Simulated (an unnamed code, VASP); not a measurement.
# One calculation of ZnS, two programs

```xyz
8
Lattice="6.6303 0.0000 0.0000 0.0000 6.6303 0.0000 0.0000 0.0000 3.8615" Properties=species:S:1:pos:R:3 pbc="T T T"
Zn    4.4765    4.4765    0.0000
Zn    1.1614    5.4688    1.9308
Zn    5.4688    1.1614    1.9308
Zn    2.1537    2.1537    0.0000
S     5.3989    5.3989    1.9308
S     1.2313    1.2313    1.9308
S     4.5464    2.0838    0.0000
S     2.0838    4.5464    0.0000
```

Alike in both runs: functional PBE; k mesh 4 × 4 × 8; no spin polarisation.

The unnamed code relaxed the structure, and its values are those at the end. VASP's run is a single point on that final structure, the one shown.

```csv
,VASP,unnamed code
version,VASP 6.6.1,unnamed code
potentials or method,"VASP PAW PBE potentials, release 64 (Zn, S)","scalar-relativistic, plane waves, PAW"
plane-wave cutoff (eV),500,420
occupations,"gaussian, width 0.01 eV",fixed
valence electrons in the cell,72,72
```

```tsv
	VASP	unnamed code	unnamed code less VASP
gap on the k mesh at the Fermi level (eV)	2.17	2.17	-0.002
least direct gap on the mesh (eV)	2.17	2.17	-0.002
pressure (GPa)	0.1	0.0	-0.14
```

Time and hardware:

|  | unnamed code | VASP |
| --- | --- | --- |
| wall time | 49 s | not given |
| run on | 1 thread | 1 core |
| processor | Arm Neoverse V1 | virtual AMD Turin |
| launch command | `dft run input.yaml --threads 1 --pin off --max-ram 2560MiB --backend cpu --events-out ev --progress --plain --runs-dir out` | `mpirun -np 1 vasp_std > vasp.out` |

Each run was timed once on a shared host, so it is rough. The unnamed code's time covers its whole relaxation, of 3 steps. The unnamed code was a development build.
